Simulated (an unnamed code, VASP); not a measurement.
# Li in VASP and in the unnamed code

```
Li
1.0
     3.11100    0.00000    0.00000
    -1.55550    2.69421    0.00000
     0.00000    0.00000    5.09300
Li
2
Direct
  0.33333 0.66667 0.25000
  0.66667 0.33333 0.75000
```

Alike in both runs: task relaxation of cell and atoms; functional PBEsol; k mesh 14 × 14 × 8; occupations fermi-dirac, width 0.1 eV; no spin polarisation.

```csv
,VASP,unnamed code
version,VASP 6.6.1,unnamed code
potentials or method,"VASP PAW PBE potentials, release 64 (Li_sv)","PAW with the unnamed code's default frozen-core files, scalar-relativistic"
plane-wave cutoff (eV),750,420
valence electrons in the cell,6,6
```

|  | VASP | unnamed code | unnamed code less VASP |
| --- | --- | --- | --- |
| relaxed volume (Å³/atom) | 20.09 | 20.19 | +0.104 |
| relaxed length of the cell vector where the two differ most in proportion (Å) | 3.050 | 3.055 | +0.0057 |

VASP's potentials were made for PBE, not for PBEsol.

Time and hardware:

|  | VASP | unnamed code |
| --- | --- | --- |
| wall time | not given | 3.5 s |
| run on | 1 core | 1 thread |
| processor | Intel Xeon 8259CL | Intel Xeon 6975P-C (Granite Rapids) |
| launch command | `mpirun -np 1 vasp_std > vasp.out` | `dft run input.yaml --threads 1 --pin off --max-ram 3072MiB --backend cpu --events-out ev --progress --plain --runs-dir out` |

Each run was timed once on a host shared with other jobs, which can slow it. The unnamed code's time covers its whole relaxation, of 4 steps. The unnamed code was a development build.
